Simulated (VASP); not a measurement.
# CuPt2: single point with PBE

CuPt2:

```xyz
3
Lattice="0.0000 2.8994 2.8994 2.8994 0.0000 2.8994 2.8994 2.8994 0.0000" Properties=species:S:1:pos:R:3 pbc="T T T"
Cu    0.0000    0.0000    0.0000
Pt    1.4497    1.4497    1.4497
Pt    4.3491    4.3491    4.3491
```

```json
{
 "Program": "VASP 6.6.1",
 "Task": "single point",
 "Functional": "PBE",
 "Potentials or basis": "VASP PAW PBE potentials, release 64 (Cu, Pt)",
 "Cutoff": "600 eV",
 "k mesh": "14 × 14 × 14",
 "Occupations": "gaussian, width 0.1 eV",
 "Spin": "no spin polarisation"
}
```

The pressure is -0.1 GPa and the band gap on the k mesh is zero (an odd number of electrons rules out a gap without spin polarisation).

Levels at points of the mesh, in eV from the Fermi level:
| k point | band 12 | band 13 | band 14 | band 15 | band 16 | band 17 | band 18 | band 19 | band 20 | band 21 |
| --- | --- | --- | --- | --- | --- | --- | --- | --- | --- | --- |
| (0.00, 0.00, 0.00) | -0.11 | -0.11 | -0.11 | 0.65 | 0.65 | 7.90 | 7.90 | 7.90 | 8.41 | 9.82 |
| (0.50, 0.00, 0.00) | -1.70 | -1.26 | -1.26 | -0.60 | -0.60 | 0.21 | 8.19 | 8.19 | 8.97 | 9.84 |
| (0.50, 0.50, 0.00) | -0.47 | -0.37 | -0.33 | -0.33 | 0.56 | 1.88 | 2.05 | 2.05 | 6.03 | 10.09 |

It took 110 s on 1 thread of Intel(R) Xeon(R) Processor (Emerald Rapids) (shared host), peak memory 0.3 GiB.

Caveat: spin-orbit coupling is left out, which moves the levels of the heavy elements.
